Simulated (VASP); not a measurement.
WS2: single point with PBEsol+D4

WS2, a slab with vacuum:

```
CELL_PARAMETERS angstrom
1.62622 2.81670 0.00000
-3.25245 0.00000 0.00000
0.00000 0.00000 25.10268
ATOMIC_POSITIONS crystal
S 0.66667 0.33333 0.54919
S 0.66667 0.33333 0.67435
W 0.33333 0.66667 0.61471
```

```json
{
  "Program": "VASP 6.6.1",
  "Task": "single point",
  "Functional": "PBEsol",
  "Dispersion": "D4",
  "Potentials or basis": "VASP PAW PBE potentials, release 64 (S, W_sv)",
  "Cutoff": "400 eV",
  "k mesh": "12 × 12 × 1",
  "Occupations": "gaussian, width 0.04 eV",
  "Spin": "no spin polarisation"
}
```

```yaml
Largest_force: 2.086 eV/Å
Band_gap_on_the_k_mesh: 1.38 eV (least direct gap 1.60 eV)
Dispersion_energy_per_atom: -0.162 eV
```

Forces on the atoms (eV/Å):
```
S    0.000  0.000  1.763
S    0.000  0.000  0.323
W    0.000  0.000 -2.086
```

Levels at points of the mesh, in eV from the valence-band top:
```
           k point  band 11  band 12  band 13  band 14  band 15  band 16
(0.00, 0.00, 0.00)    -1.77    -1.77     0.00     2.37     2.37     2.90
(0.50, 0.00, 0.00)    -2.16    -1.49    -1.02     2.38     2.82     3.68
```

Wall time 100 s on 1 thread of Intel(R) Xeon(R) Processor (Emerald Rapids), with other jobs on the host, peak memory 0.31 GiB.

Caveat: the PAW data sets were made with another functional, which shifts forces and pressure a little; spin-orbit coupling is left out, which moves the levels of the heavy elements.
